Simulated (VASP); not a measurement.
# Sn4S8F (a cell with a defect) in VASP: single point with PBE+D3(BJ)

Aim: the single point of Sn4S8F (a cell with a defect) with PBE+D3(BJ).

All numbers are computed with VASP 6.6.1; they aren't measurements. Logs are shortened: lines on timing, memory, paths and dates and some standing lists are left out, and cuts for length are marked.

**1. The cell of the first run**

The cell holds a defect, 13 atoms: a = 7.210 Å, b = 6.244 Å, c = 5.460 Å, α = 90.00°, β = 90.00°, γ = 90.00°.

**2. Single point, PBE+D3(BJ), collinear spin, zero start**

INCAR reads:

```
PREC     = Accurate       # precision mode
ENCUT    = 520            # plane-wave cutoff, eV
EDIFF    = 1E-7           # SCF threshold, eV
ISMEAR   = 0              # smearing method
SIGMA    = 0.05           # smearing width, eV
LREAL    = False          # projectors in reciprocal space
LASPH    = True           # aspherical terms in the spheres
NELM     = 150            # most SCF steps
ALGO     = Normal         # electronic algorithm
ISIF     = 2              # what is computed and relaxed
LWAVE    = False          # write WAVECAR
LCHARG   = True           # write CHGCAR
ISPIN    = 2              # spin polarisation
MAGMOM   = 0 0 0 0 0 0 0 0 0 0 0 0 0 # initial moments
LORBIT   = 11             # projections on sites
GGA      = PE             # functional
IVDW     = 12             # dispersion correction
LELF     = True           # ELF
LVHAR    = True         
NBANDS   = 72             # bands
```

KPOINTS reads:

```
regular mesh
0
Gamma
  2 2 3
```

POSCAR reads:

```
Sn4S8F
1.0
   -3.6050000000     -6.2440430000      0.0000000000
    5.4075000000     -3.1220220000      0.0000000000
    0.0000000000      0.0000000000      5.4600000000
Sn S F
4 8 1
Direct
    0.7537385567      0.5006928334      0.0128791209
    0.5133373701      0.0000795598     -0.0202875458
    0.2537154906      0.4980620146     -0.0105357143
   -0.0056143949      0.0000501352     -0.0201159341
    0.5159959760      0.6629709650      0.7328833333
    0.5041057849      0.3190761636      0.2569567766
    0.2537651439      0.1641966424      0.7145593407
    0.2538367101      0.8428594248      0.2467461538
   -0.0085351593      0.6629741564      0.7328576923
    0.0035011551      0.3191770068      0.2569869963
    0.7538661098      0.1749326539      0.7100424908
    0.7537783416      0.8377841741      0.2746045788
    0.2538642895      0.5436894616      0.4744131868
```

Potentials or basis: VASP PAW PBE potentials, release 64 (Sn_d, S, F).

Command:

```bash
cat potpaw_PBE.64/Sn_d/POTCAR potpaw_PBE.64/S/POTCAR potpaw_PBE.64/F/POTCAR > POTCAR
mpirun -np 1 vasp_std > vasp.out
```

OUTCAR:

```text
PREC = Accurate
   ENCUT = 520
   EDIFF = 1E-7
   ISMEAR = 0
   LREAL = False
   LASPH = True
   NELM = 150
   ISIF = 2
   ISPIN = 2
   LORBIT = 11
   GGA = PE
   IVDW = 12
 IVDW          = 12

 ion  position               nearest neighbor table
   1  0.754  0.501  0.013-   6 2.51   5 2.51   9 2.51  10 2.51  12 2.54  11 2.62   2 3.57   4 3.57
                             2 3.58   4 3.58   3 3.61   3 3.61
   2  0.513  0.000  0.980-   5 2.50   6 2.50  11 2.52   8 2.57  12 2.57   7 2.58   4 3.47   1 3.57
                             1 3.58   3 3.63   3 3.65   4 3.74
   3  0.254  0.498  0.989-   9 2.57   7 2.57   5 2.57   8 2.57  10 2.58   6 2.58  13 2.66  13 2.83
                             1 3.61   1 3.61   4 3.63   2 3.63   4 3.65   2 3.65
   4  0.994  0.000  0.980-   9 2.50  10 2.50  11 2.52   8 2.57  12 2.57   7 2.58   2 3.47   1 3.57
                             1 3.58   3 3.63   3 3.65   2 3.74
   5  0.516  0.663  0.733-   2 2.50   1 2.51   3 2.57
   6  0.504  0.319  0.257-   2 2.50   1 2.51   3 2.58
   7  0.254  0.164  0.715-   3 2.57   4 2.58   2 2.58
   8  0.254  0.843  0.247-  13 2.24   4 2.57   2 2.57   3 2.57
   9  0.991  0.663  0.733-   4 2.50   1 2.51   3 2.57
  10  0.004  0.319  0.257-   4 2.50   1 2.51   3 2.58
  11  0.754  0.175  0.710-   2 2.52   4 2.52   1 2.62
  12  0.754  0.838  0.275-   1 2.54   2 2.57   4 2.57
  13  0.254  0.544  0.474-   8 2.24   3 2.66   3 2.83

  LATTYP: Found a simple orthorhombic cell.
 ALAT       =     5.4600000000
 B/A-ratio  =     1.1435976870
 C/A-ratio  =     1.3205127949

  Lattice vectors:

 A1 = (   0.0000000000,   0.0000000000,  -5.4600000000)
 A2 = (   5.4075000000,  -3.1220220000,   0.0000000000)
 A3 = (  -3.6050000000,  -6.2440430000,   0.0000000000)

Analysis of symmetry for initial positions (statically):
=====================================================================
 Subroutine PRICEL returns:
 Original cell was already a primitive cell.

 Routine SETGRP: Setting up the symmetry group for a
 simple orthorhombic supercell.

 Subroutine GETGRP returns: Found  1 space group operations
 (whereof  1 operations were pure point group operations)
 out of a pool of  8 trial point group operations.

The static configuration has the point symmetry C_1 .

Analysis of symmetry for dynamics (positions and initial velocities):
=====================================================================
 Subroutine PRICEL returns:
 Original cell was already a primitive cell.

 Routine SETGRP: Setting up the symmetry group for a
 simple orthorhombic supercell.

 Subroutine GETGRP returns: Found  1 space group operations
 (whereof  1 operations were pure point group operations)
 out of a pool of  8 trial point group operations.

The dynamic configuration has the point symmetry C_1 .

Analysis of structural, dynamic, and magnetic symmetry:
=====================================================================
 Subroutine PRICEL returns:
 Original cell was already a primitive cell.

 Routine SETGRP: Setting up the symmetry group for a
 simple orthorhombic supercell.

 Subroutine GETGRP returns: Found  1 space group operations
 (whereof  1 operations were pure point group operations)
 out of a pool of  8 trial point group operations.

The overall configuration has the point symmetry C_1 .

 Subroutine INISYM returns: Found  1 space group operations
 (whereof  1 operations are pure point group operations),
 and found     1 'primitive' translations

----------------------------------------------------------------------------------------

                                     Primitive cell

  volume of cell :     245.8068

  direct lattice vectors                    reciprocal lattice vectors
    -3.605000000 -6.244043000  0.000000000    -0.069348136 -0.120114479  0.000000000
     5.407500000 -3.122022000  0.000000000     0.138696250 -0.080076319  0.000000000
     0.000000000  0.000000000  5.460000000     0.000000000  0.000000000  0.183150183

  length of vectors
     7.209999860  6.244043371  5.460000000     0.138696258  0.160152635  0.183150183
[... 86 lines left out ...]
   EDIFF  = 0.1E-06   stopping-criterion for ELM
   LREAL  =      F    real-space projection
   EDIFFG = 0.1E-05   stopping-criterion for IOM
   NSW    =      0    number of steps for IOM
   IBRION =     -1    ionic relax: 0-MD 1-quasi-New 2-CG
   NFREE  =      0    steps in history (QN), initial steepest desc. (CG)
   ISIF   =      2    stress and relaxation
   ISYM   =      2    0-nonsym 1-usesym 2-fastsym
   POTIM  = 0.5000    time-step for ionic-motion
   TEBEG  =    0.0;   TEEND  =   0.0 temperature during run
   PSTRESS=    0.0 pullay stress
   NELECT =     111.0000    total number of electrons
   NUPDOWN=      -1.0000    fix difference up-down
   EMIN   =  10.00;   EMAX   =-10.00  energy-range for DOS
   EFERMI =   0.00;   METHOD = LEGACY
   ISMEAR =     0;   SIGMA  =   0.05  broadening in eV -4-tet -1-fermi 0-gaus
   EFERMI_NEDOS =   21; number of points for ismear=-14 and -15
   IALGO  =     38    algorithm
   IMIX   =      4    mixing-type and parameters
     AMIX     =   0.40;   BMIX     =  1.00
     AMIX_MAG =   1.60;   BMIX_MAG =  1.00
  volume/ion in A,a.u.               =      18.91       127.60
  Fermi-wavevector in a.u.,A,eV,Ry     =   1.255985  2.373468 21.463178  1.577499
  Thomas-Fermi vector in A             =   2.389715
   LORBIT       =     11    0 simple, 1 ext, 2 COOP (PROOUT), +10 PAW based schemes
   GGA     = PE    functional components
   LHFCALC =     F    Hartree Fock is set to
   AEXX    =    0.0000 exact exchange contribution
   IVDW    =    12    specifies the selected vdW correction
   LEPSILON=     F    determine dielectric tensor
   LRPA    =     F    only Hartree local field effects (RPA)
 spin polarized calculation
 Gauss-broadening in eV      SIGMA  =   0.05
  energy-cutoff  :      520.00
  volume of cell :      245.81
 maximum number of plane-waves:      6653
 NGX is ok and might be reduce to    54
   NGX = 27   NGY = 23   NGZ = 21

 number of electron     110.9999964 magnetization       0.0009104

 number of electron     110.9999964 magnetization      -0.0005879

 Free energy of the ion-electron system (eV)
  ---------------------------------------------------
  ext. energy  EPLUGINS =         0.00000000
  ---------------------------------------------------
  free energy    TOTEN  =       -52.93419393 eV

  energy without entropy =      -52.92167512  energy(sigma->0) =      -52.92793453

 E-fermi :   6.4374     XC(G=0): -10.4011

 val. band max:        6.4346900900   @ k =   0.0000   0.5000   0.3333
 cond. band min:       6.4395649572   @ k =   0.5000   0.5000   0.0000
 fundamental gap:      0.0048748672
 Fermi energy:         6.4373854373

 spin component 1

 k-point     1 :       0.0000    0.0000    0.0000
  band No.  band energies     occupation
      1     -15.2925      1.00000
      2     -14.9201      1.00000
      3     -14.8948      1.00000
      4     -14.8682      1.00000
      5     -14.8347      1.00000
      6     -14.8312      1.00000
[... 549 lines left out ...]
     66      12.1081      0.00000
     67      12.3687      0.00000
 Fermi energy:         6.4373854373

 spin component 2

 k-point     1 :       0.0000    0.0000    0.0000
  band No.  band energies     occupation
      1     -15.2926      1.00000
      2     -14.9201      1.00000
      3     -14.8948      1.00000
      4     -14.8682      1.00000
      5     -14.8347      1.00000
      6     -14.8312      1.00000
[... 549 lines left out ...]
     66      12.1081      0.00000
     67      12.3687      0.00000
 [bands above 67 left out]

------------------------ aborting loop because EDIFF is reached ----------------------------------------

 Edisp (eV)   -4.55143

 E8    (eV) :    -1.8454

  FORCE on cell =-STRESS in cart. coord.  units (eV):
  Direction    XX          YY          ZZ          XY          YZ          ZX
  --------------------------------------------------------------------------------------
  -------------------------------------------------------------------------------------
  Total      10.92692    13.15603    10.68824     1.92587    -1.29637     2.25616
  in kB      71.22203    85.75147    69.66636    12.55288    -8.44977    14.70573
  external pressure =       75.55 kB  Pullay stress =        0.00 kB

 VOLUME and BASIS-vectors are now :
 -----------------------------------------------------------------------------
  energy-cutoff  :      520.00
  volume of cell :      245.81
      direct lattice vectors                 reciprocal lattice vectors
    -3.605000000 -6.244043000  0.000000000    -0.069348136 -0.120114479  0.000000000
     5.407500000 -3.122022000  0.000000000     0.138696250 -0.080076319  0.000000000
     0.000000000  0.000000000  5.460000000     0.000000000  0.000000000  0.183150183

 POSITION                                       TOTAL-FORCE (eV/Angst)
 -----------------------------------------------------------------------------------
     -0.00973     -6.26955      0.07032        -0.017570      0.008235     -0.014312
     -1.85015     -3.20555      5.34923         0.000650     -0.001114      0.007643
      1.77863     -3.13917      5.40247        -0.004488     -0.000666     -0.015409
     -3.58449     -6.20914      5.35017         0.003795      0.005739      0.005306
      1.72485     -5.29171      4.00154         0.001606     -0.009149      0.013256
     -0.09190     -4.14382      1.40298         0.007258     -0.003721     -0.005075
     -0.02693     -2.09715      3.90149        -0.001281     -0.001762      0.010359
      3.64268     -4.21639      1.34723         0.001129     -0.000772     -0.014451
      0.01080     -8.26057      4.00140         0.008765     -0.000324      0.014866
      1.71333     -1.01834      1.40315         0.007603     -0.001089     -0.003543
     -1.77174     -5.25332      3.87683         0.000798     -0.000702      0.013031
      1.81295     -7.32221      1.49934         0.005423     -0.003971     -0.010915
      2.02482     -3.28255      2.59030        -0.013687      0.009296     -0.000756
 -----------------------------------------------------------------------------------
    total drift:                                0.000861      0.001363      0.001969

  FREE ENERGIE OF THE ION-ELECTRON SYSTEM (eV)
  ---------------------------------------------------
  free  energy   TOTEN  =       -57.4856288120 eV

  energy  without entropy=      -57.4731100020  energy(sigma->0) =      -57.47936941

 total charge

# of ion       s       p       d       tot
------------------------------------------
    1        1.031   1.112  10.168  12.310
    2        1.032   1.098  10.165  12.295
    3        1.036   1.024  10.145  12.205
    4        1.032   1.098  10.165  12.295
    5        1.379   2.335   0.000   3.714
    6        1.378   2.337   0.000   3.715
    7        1.376   2.311   0.000   3.687
    8        1.386   2.280   0.000   3.666
    9        1.379   2.335   0.000   3.714
   10        1.378   2.337   0.000   3.715
   11        1.370   2.347   0.000   3.717
   12        1.370   2.343   0.000   3.713
   13        1.760   4.275   0.000   6.035
--------------------------------------------------
tot         16.907  27.232  40.642  84.782

 magnetization (x)

# of ion       s       p       d       tot
------------------------------------------
    1       -0.000  -0.000  -0.000  -0.000
    2       -0.000  -0.000  -0.000  -0.000
    3       -0.000  -0.000  -0.000  -0.000
    4       -0.000  -0.000  -0.000  -0.000
    5       -0.000  -0.000   0.000  -0.000
    6       -0.000  -0.000   0.000  -0.000
    7       -0.000  -0.000   0.000  -0.000
    8       -0.000  -0.000   0.000  -0.000
    9       -0.000  -0.000   0.000  -0.000
   10       -0.000  -0.000   0.000  -0.000
   11       -0.000  -0.000   0.000  -0.000
   12       -0.000  -0.000   0.000  -0.000
   13        0.000  -0.000   0.000  -0.000
--------------------------------------------------
tot         -0.000  -0.000  -0.000  -0.000
```

It took 7.5 min on 1 thread of Intel Xeon Platinum 8488C (Sapphire Rapids), shared host; peak memory 0.5 GiB.

What came out:

* Free energy: -57.4856 eV
* Pressure: 7.6 GPa
* Largest force: 0.024 eV/Å
* Net moment: 0.00 μB per cell
* Valence electrons inside the program's atomic spheres: Sn 12.31, 12.29, 12.21 (each value once); S 3.71, 3.69, 3.67, 3.72 (each value once); F 6.04
* Dispersion energy per atom: -0.350 eV

Forces in eV/Å, atoms in the order of the input:
```
Sn  -0.018  0.008 -0.014
Sn   0.001 -0.001  0.008
Sn  -0.004 -0.001 -0.015
Sn   0.004  0.006  0.005
S    0.002 -0.009  0.013
S    0.007 -0.004 -0.005
S   -0.001 -0.002  0.010
S    0.001 -0.001 -0.014
S    0.009  0.000  0.015
S    0.008 -0.001 -0.004
S    0.001 -0.001  0.013
S    0.005 -0.004 -0.011
F   -0.014  0.009 -0.001
```

Stress tensor (GPa, compression positive):
```
 7.12  1.26  1.47
 1.26  8.58 -0.84
 1.47 -0.84  6.97
```

Caveat: the k points lie up to 0.50 Å⁻¹ apart; spin-orbit coupling is left out, which moves the levels of the heavy elements.
